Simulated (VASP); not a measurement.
# CmSe (F-43m) in VASP: notebook

CmSe is run at these levels: PBE+U; tasks: single point.

All numbers are computed with VASP 6.6.1; they aren't measurements. Logs are shortened: lines on timing, memory, paths and dates and some standing lists are left out, and cuts for length are marked.

## Step 1: The cell of the first run

The structure is cubic, space group F-43m (No. 216). The conventional cell has a = 6.835 Å, b = 6.835 Å, c = 6.835 Å, α = 90.00°, β = 90.00°, γ = 90.00°. Within 3.9 Å of Cm (site symmetry -43m) lie 4 Se at 2.96 Å. Se (site symmetry -43m) has 4 Cm at 2.96 Å within 3.9 Å.

## Step 2: Single point, PBE+U, collinear spin

The input, INCAR:

```
  PREC = Accurate
  ENCUT = 520
  EDIFF = 1E-6
  ISMEAR = 0
  SIGMA = 0.05
  LREAL = F
  LASPH = T
  NELM = 150
  ALGO = Normal
  ISIF = 2
  LWAVE = F
  LCHARG = F
  ISPIN = 2
  MAGMOM = 7 0
  LORBIT = 11
  LMAXMIX = 6
  LDAU = T
  LDAUTYPE = 2
  LDAUL = 3 -1
  LDAUU = 7.1 0
  LDAUJ = 0 0
  LDAUPRINT = 1
  GGA = PE
  NBANDS = 23
```

The input, KPOINTS:

```
Automatic mesh
0
Gamma
  6 6 6
```

The input, POSCAR:

```
CmSe
1.0
    0.0000000000      3.4176831860      3.4176831860
    3.4176831860      0.0000000000      3.4176831860
    3.4176831860      3.4176831860      0.0000000000
Cm Se
1 1
Direct
    0.0000000000      0.0000000000      0.0000000000
    0.2500000000      0.2500000000      0.2500000000
```

Potentials or basis: VASP PAW PBE potentials, release 64 (Cm, Se).

Run with:

```bash
cat potpaw_PBE.64/Cm/POTCAR potpaw_PBE.64/Se/POTCAR > POTCAR
mpirun -np 1 vasp_std > vasp.out
```

OUTCAR:

```text
PREC = Accurate
   ENCUT = 520
   EDIFF = 1E-6
   ISMEAR = 0
   LREAL = F
   LASPH = T
   NELM = 150
   ISIF = 2
   ISPIN = 2
   LORBIT = 11
   GGA = PE

 ion  position               nearest neighbor table
   1  0.000  0.000  0.000-   2 2.96   2 2.96   2 2.96   2 2.96
   2  0.250  0.250  0.250-   1 2.96   1 2.96   1 2.96   1 2.96

  LATTYP: Found a face centered cubic cell.
 ALAT       =     6.8353663720

  Lattice vectors:

 A1 = (   0.0000000000,   3.4176831860,   3.4176831860)
 A2 = (   3.4176831860,   0.0000000000,   3.4176831860)
 A3 = (   3.4176831860,   3.4176831860,   0.0000000000)

Analysis of symmetry for initial positions (statically):
=====================================================================
 Subroutine PRICEL returns:
 Original cell was already a primitive cell.

 Routine SETGRP: Setting up the symmetry group for a
 face centered cubic supercell.

 Subroutine GETGRP returns: Found 24 space group operations
 (whereof 24 operations were pure point group operations)
 out of a pool of 48 trial point group operations.

The static configuration has the point symmetry T_d .

Analysis of symmetry for dynamics (positions and initial velocities):
=====================================================================
 Subroutine PRICEL returns:
 Original cell was already a primitive cell.

 Routine SETGRP: Setting up the symmetry group for a
 face centered cubic supercell.

 Subroutine GETGRP returns: Found 24 space group operations
 (whereof 24 operations were pure point group operations)
 out of a pool of 48 trial point group operations.

The dynamic configuration has the point symmetry T_d .

Analysis of structural, dynamic, and magnetic symmetry:
=====================================================================
 Subroutine PRICEL returns:
 Original cell was already a primitive cell.

 Routine SETGRP: Setting up the symmetry group for a
 face centered cubic supercell.

 Subroutine GETGRP returns: Found 24 space group operations
 (whereof 24 operations were pure point group operations)
 out of a pool of 48 trial point group operations.

The overall configuration has the point symmetry T_d .

 Subroutine INISYM returns: Found 24 space group operations
 (whereof 24 operations are pure point group operations),
 and found     1 'primitive' translations

----------------------------------------------------------------------------------------

                                     Primitive cell

  volume of cell :      79.8409

  direct lattice vectors                    reciprocal lattice vectors
     0.000000000  3.417683186  3.417683186    -0.146297937  0.146297937  0.146297937
     3.417683186  0.000000000  3.417683186     0.146297937 -0.146297937  0.146297937
     3.417683186  3.417683186  0.000000000     0.146297937  0.146297937 -0.146297937

  length of vectors
[... 114 lines left out ...]

atom =   1  type =  1  l = 3

 onsite density matrix

spin component  1

  0.9972  0.0000  0.0001  0.0000 -0.0000  0.0000 -0.0000
  0.0000  1.0001  0.0000  0.0000 -0.0000 -0.0000  0.0000
  0.0001  0.0000  0.9971 -0.0000 -0.0000 -0.0000 -0.0000
  0.0000  0.0000 -0.0000  0.9973 -0.0000 -0.0000 -0.0000
 -0.0000 -0.0000 -0.0000 -0.0000  0.9971 -0.0000 -0.0001
  0.0000 -0.0000 -0.0000 -0.0000 -0.0000  0.9971  0.0000
 -0.0000  0.0000 -0.0000 -0.0000 -0.0001  0.0000  0.9972

spin component  2

  0.0029  0.0000  0.0002 -0.0000  0.0000 -0.0000 -0.0000
  0.0000  0.0088 -0.0000  0.0000  0.0000  0.0000 -0.0000
  0.0002 -0.0000  0.0028 -0.0000  0.0000  0.0000  0.0000
 -0.0000  0.0000 -0.0000  0.0031 -0.0000  0.0000 -0.0000
  0.0000  0.0000  0.0000 -0.0000  0.0028  0.0000 -0.0002
 -0.0000  0.0000  0.0000  0.0000  0.0000  0.0027 -0.0000
 -0.0000 -0.0000  0.0000 -0.0000 -0.0002 -0.0000  0.0029

 occupancies and eigenvectors

  o =  0.0027  v =  0.0000  0.0000  0.0000  0.0000  0.0000  0.0000  0.0000  0.0015 -0.0000 -0.0020 -0.0000  0.0038  1.0000  0.0030      0.0000  0.0000  0.0000  0.0000  0.0000  0.0000  0.0000  0.0000  0.0000  0.0000  0.0000  0.0000  0.0000  0.0000
  o =  0.0027  v =  0.0000  0.0000  0.0000  0.0000  0.0000  0.0000  0.0000 -0.0322 -0.0000  0.0416  0.0000  0.7895 -0.0047  0.6115      0.0000  0.0000  0.0000  0.0000  0.0000  0.0000  0.0000  0.0000  0.0000  0.0000  0.0000  0.0000  0.0000  0.0000
  o =  0.0027  v =  0.0000  0.0000  0.0000  0.0000  0.0000  0.0000  0.0000  0.6115 -0.0000 -0.7895  0.0000  0.0415 -0.0027  0.0322      0.0000  0.0000  0.0000  0.0000  0.0000  0.0000  0.0000  0.0000  0.0000  0.0000  0.0000  0.0000  0.0000  0.0000
  o =  0.0031  v =  0.0000  0.0000  0.0000  0.0000  0.0000  0.0000  0.0000  0.0008  0.0000  0.0006  1.0000  0.0006  0.0000 -0.0008      0.0000  0.0000  0.0000  0.0000  0.0000  0.0000  0.0000  0.0000  0.0000  0.0000  0.0000  0.0000  0.0000  0.0000
  o =  0.0031  v =  0.0000  0.0000  0.0000  0.0000  0.0000  0.0000  0.0000 -0.0009 -0.0000 -0.0007 -0.0010  0.6124 -0.0000 -0.7906      0.0000  0.0000  0.0000  0.0000  0.0000  0.0000  0.0000  0.0000  0.0000  0.0000  0.0000  0.0000  0.0000  0.0000
  o =  0.0031  v =  0.0000  0.0000  0.0000  0.0000  0.0000  0.0000  0.0000  0.7906  0.0000  0.6124 -0.0010  0.0007 -0.0000 -0.0009      0.0000  0.0000  0.0000  0.0000  0.0000  0.0000  0.0000  0.0000  0.0000  0.0000  0.0000  0.0000  0.0000  0.0000
  o =  0.0088  v =  0.0000  0.0000  0.0000  0.0000  0.0000  0.0000  0.0000  0.0000  1.0000 -0.0000 -0.0000  0.0000  0.0000 -0.0000      0.0000  0.0000  0.0000  0.0000  0.0000  0.0000  0.0000  0.0000  0.0000  0.0000  0.0000  0.0000  0.0000  0.0000
  o =  0.9971  v =  0.0000  0.0000  0.0000 -0.0000  0.7133  0.4312  0.5525  0.0000  0.0000  0.0000  0.0000  0.0000  0.0000  0.0000      0.0000  0.0000  0.0000  0.0000  0.0000  0.0000  0.0000  0.0000  0.0000  0.0000  0.0000  0.0000  0.0000  0.0000
  o =  0.9971  v = -0.0015  0.0000  0.0020  0.0000 -0.3409  0.9023 -0.2641  0.0000  0.0000  0.0000  0.0000  0.0000  0.0000  0.0000      0.0000  0.0000  0.0000  0.0000  0.0000  0.0000  0.0000  0.0000  0.0000  0.0000  0.0000  0.0000  0.0000  0.0000
  o =  0.9971  v = -0.6124  0.0000  0.7906  0.0000  0.0009 -0.0023  0.0007  0.0000  0.0000  0.0000  0.0000  0.0000  0.0000  0.0000      0.0000  0.0000  0.0000  0.0000  0.0000  0.0000  0.0000  0.0000  0.0000  0.0000  0.0000  0.0000  0.0000  0.0000
  o =  0.9973  v =  0.7906  0.0000  0.6124 -0.0017  0.0005  0.0000 -0.0006  0.0000  0.0000  0.0000  0.0000  0.0000  0.0000  0.0000      0.0000  0.0000  0.0000  0.0000  0.0000  0.0000  0.0000  0.0000  0.0000  0.0000  0.0000  0.0000  0.0000  0.0000
  o =  0.9973  v =  0.0000 -0.0000 -0.0000 -0.4395 -0.5501 -0.0000  0.7101  0.0000  0.0000  0.0000  0.0000  0.0000  0.0000  0.0000      0.0000  0.0000  0.0000  0.0000  0.0000  0.0000  0.0000  0.0000  0.0000  0.0000  0.0000  0.0000  0.0000  0.0000
  o =  0.9973  v =  0.0015 -0.0000  0.0011  0.8982 -0.2691  0.0000  0.3474  0.0000  0.0000  0.0000  0.0000  0.0000  0.0000  0.0000      0.0000  0.0000  0.0000  0.0000  0.0000  0.0000  0.0000  0.0000  0.0000  0.0000  0.0000  0.0000  0.0000  0.0000
  o =  1.0001  v =  0.0000 -1.0000  0.0000 -0.0000  0.0000  0.0000 -0.0000  0.0000  0.0000  0.0000  0.0000  0.0000  0.0000  0.0000      0.0000  0.0000  0.0000  0.0000  0.0000  0.0000  0.0000  0.0000  0.0000  0.0000  0.0000  0.0000  0.0000  0.0000

 number of electron      24.0000003 magnetization       7.8897915

 Free energy of the ion-electron system (eV)
  ---------------------------------------------------
  ext. energy  EPLUGINS =         0.00000000
  ---------------------------------------------------
  free energy    TOTEN  =       -22.88895111 eV

  energy without entropy =      -22.88638995  energy(sigma->0) =      -22.88767053

 E-fermi :   5.0940     XC(G=0):  -8.3263

 val. band max:        5.0906549184   @ k =   0.5000   0.5000   0.0000
 cond. band min:       5.0956508928   @ k =   0.1667   0.1667   0.0000
 fundamental gap:      0.0049959744
 Fermi energy:         5.0940073107

 spin component 1

 k-point     1 :       0.0000    0.0000    0.0000
  band No.  band energies     occupation
      1     -48.9801      1.00000
      2     -18.6860      1.00000
      3     -18.6860      1.00000
      4     -18.6860      1.00000
      5      -9.0902      1.00000
      6      -3.2566      1.00000
[... 405 lines left out ...]
     22       9.6618      0.00000
     23      11.0361      0.00000
 Fermi energy:         5.0940073107

 spin component 2

 k-point     1 :       0.0000    0.0000    0.0000
  band No.  band energies     occupation
      1     -45.0623      1.00000
      2     -15.7310      1.00000
      3     -15.7310      1.00000
      4     -15.7310      1.00000
      5      -9.0467      1.00000
      6       0.9569      1.00000
[... 405 lines left out ...]
     22      10.8373      0.00000
     23      12.3692      0.00000

------------------------ aborting loop because EDIFF is reached ----------------------------------------

  FORCE on cell =-STRESS in cart. coord.  units (eV):
  Direction    XX          YY          ZZ          XY          YZ          ZX
  --------------------------------------------------------------------------------------
  -------------------------------------------------------------------------------------
  Total       -1.6419566     -1.6419566     -1.6419566      0.0000000      0.0000000     -0.0000000
  in kB      -32.9493510    -32.9493510    -32.9493510      0.0000000      0.0000000     -0.0000000
  external PRESSURE =     -32.9493510 kB  Pullay stress =       0.0000000 kB

 VOLUME and BASIS-vectors are now :
 -----------------------------------------------------------------------------
  energy-cutoff  :      520.00
  volume of cell :       79.84
      direct lattice vectors                 reciprocal lattice vectors
     0.000000000  3.417683186  3.417683186    -0.146297937  0.146297937  0.146297937
     3.417683186  0.000000000  3.417683186     0.146297937 -0.146297937  0.146297937
     3.417683186  3.417683186  0.000000000     0.146297937  0.146297937 -0.146297937

 POSITION                                       TOTAL-FORCE (eV/Angst)
 -----------------------------------------------------------------------------------
      0.00000      0.00000      0.00000        -0.000000     -0.000000     -0.000000
      1.70884      1.70884      1.70884         0.000000      0.000000      0.000000
 -----------------------------------------------------------------------------------
    total drift:                                0.000000      0.000000      0.000000

  FREE ENERGIE OF THE ION-ELECTRON SYSTEM (eV)
  ---------------------------------------------------
  free  energy   TOTEN  =       -22.8889511127 eV

  energy  without entropy=      -22.8863899464  energy(sigma->0) =      -22.88767053

 total charge

# of ion       s       p       d       f       tot
--------------------------------------------------
    1        2.162   6.204   0.654   6.992  16.012
    2        1.447   2.413   0.019   0.000   3.879
--------------------------------------------------
tot          3.609   8.617   0.673   6.992  19.891

 magnetization (x)

# of ion       s       p       d       f       tot
--------------------------------------------------
    1        0.041  -0.097   0.335   6.942   7.221
    2       -0.002  -0.084   0.016   0.000  -0.069
--------------------------------------------------
tot          0.039  -0.180   0.351   6.942   7.152
```

It took 40 s on 1 thread of Intel Xeon 6975P-C (Granite Rapids), shared host; peak memory 0.28 GiB.

Results:

```yaml
Free_energy: -22.8890 eV
Pressure: -3.3 GPa
Net_moment: 7.89 μB per cell
Site_moments: Cm +7.22; Se -0.07 μB
Valence_electrons_inside_the_program's_atomic_spheres: Cm 16.01; Se 3.88
```

Levels at points of the mesh, in eV from the Fermi level:
Spin up:
```
           k point  band 12  band 13  band 14  band 15  band 16  band 17  band 18  band 19  band 20  band 21
(0.00, 0.00, 0.00)    -8.27    -4.35    -4.35    -4.35    -1.91     0.50     0.50     3.27     3.27     3.27
(0.50, 0.00, 0.00)    -8.28    -5.04    -4.09    -4.09     0.19     0.79     0.79     0.90     2.00     2.00
(0.50, 0.50, 0.00)    -8.27    -5.34    -3.71    -3.71    -1.15     0.00     1.49     1.56     1.56     4.07
```
Spin down:
```csv
k point,band 6,band 7,band 8,band 9,band 10,band 11
"(0.00, 0.00, 0.00)",-4.14,-4.14,-4.14,-0.96,1.82,1.82
"(0.50, 0.00, 0.00)",-4.71,-3.91,-3.91,1.24,1.50,1.88
"(0.50, 0.50, 0.00)",-5.09,-3.60,-3.60,0.26,0.95,2.43
```

Eigenvalues of the final occupation matrices:
| site | spin | trace | eigenvalues |
| --- | --- | --- | --- |
| site 1 f | 1 | 6.98 | 1.00 1.00 1.00 1.00 1.00 1.00 1.00 |
| site 1 f | 2 | 0.03 | 0.00 0.00 0.00 0.00 0.00 0.00 0.01 |

Caveat: the magnetic or orbital state may not be the lowest; the cell stands under tension; spin-orbit coupling is left out, which moves the levels of the heavy elements.

## Step 3: Single point, PBE+U, collinear spin

This run uses another cell than the first one, of 36.29 Å³/atom.

The input, INCAR:

```
ALGO = Fast
EDIFF = 1E-7
ENCUT = 520
GGA = PE
ISIF = 2
ISMEAR = 0
ISPIN = 2
LASPH = T
LCHARG = F
LDAU = T
LDAUJ = 0 0
LDAUL = 3 -1
LDAUPRINT = 1
LDAUTYPE = 2
LDAUU = 7.1 0
LMAXMIX = 6
LORBIT = 11
LREAL = F
LWAVE = F
MAGMOM = 7.74 0
NBANDS = 23
NELM = 150
PREC = Accurate
SIGMA = 0.05
```

The input, KPOINTS:

```
k-points
0
Gamma
  6 6 6
```

The input, POSCAR:

```
CmSe
1.0
    0.0000000000      3.3109211643      3.3109211643
    3.3109211643      0.0000000000      3.3109211643
    3.3109211643      3.3109211643      0.0000000000
Cm Se
1 1
Direct
    0.0000000000      0.0000000000      0.0000000000
    0.2500000000      0.2500000000      0.2500000000
```

Potentials or basis: VASP PAW PBE potentials, release 64 (Cm, Se).

Run with:

```bash
cat potpaw_PBE.64/Cm/POTCAR potpaw_PBE.64/Se/POTCAR > POTCAR
mpirun -np 1 vasp_std > vasp.out
```

Run time: 60 s. Hardware: 1 thread of Intel Xeon 6975P-C (Granite Rapids), shared host; peak memory 0.28 GiB.

The run converged. Its results:

- Free energy: -22.9680 eV
- Pressure: 0.0 GPa
- Net moment: 7.92 μB per cell
- Site moments: Cm +7.25; Se -0.07 μB
- Valence electrons inside the program's atomic spheres: Cm 16.11; Se 3.93

Levels at points of the mesh, in eV from the Fermi level:
Spin up:
| k point | band 13 | band 14 | band 15 | band 16 | band 17 | band 18 | band 19 | band 20 |
| --- | --- | --- | --- | --- | --- | --- | --- | --- |
| (0.00, 0.00, 0.00) | -4.66 | -4.66 | -4.66 | -1.81 | 0.48 | 0.48 | 3.59 | 3.59 |
| (0.50, 0.00, 0.00) | -5.31 | -4.35 | -4.35 | 0.20 | 0.84 | 0.84 | 1.09 | 2.20 |
| (0.50, 0.50, 0.00) | -5.69 | -3.85 | -3.85 | -1.34 | 0.00 | 1.65 | 1.72 | 1.72 |
Spin down:
| k point | band 6 | band 7 | band 8 | band 9 | band 10 | band 11 |
| --- | --- | --- | --- | --- | --- | --- |
| (0.00, 0.00, 0.00) | -4.43 | -4.43 | -4.43 | -0.88 | 1.82 | 1.82 |
| (0.50, 0.00, 0.00) | -4.95 | -4.16 | -4.16 | 1.26 | 1.55 | 1.91 |
| (0.50, 0.50, 0.00) | -5.45 | -3.74 | -3.74 | 0.13 | 0.93 | 2.52 |

Eigenvalues of the final occupation matrices:
| site | spin | trace | eigenvalues |
| --- | --- | --- | --- |
| site 1 f | 1 | 6.98 | 1.00 1.00 1.00 1.00 1.00 1.00 1.00 |
| site 1 f | 2 | 0.03 | 0.00 0.00 0.00 0.00 0.00 0.00 0.01 |

Caveat: the magnetic or orbital state may not be the lowest; spin-orbit coupling is left out, which moves the levels of the heavy elements.
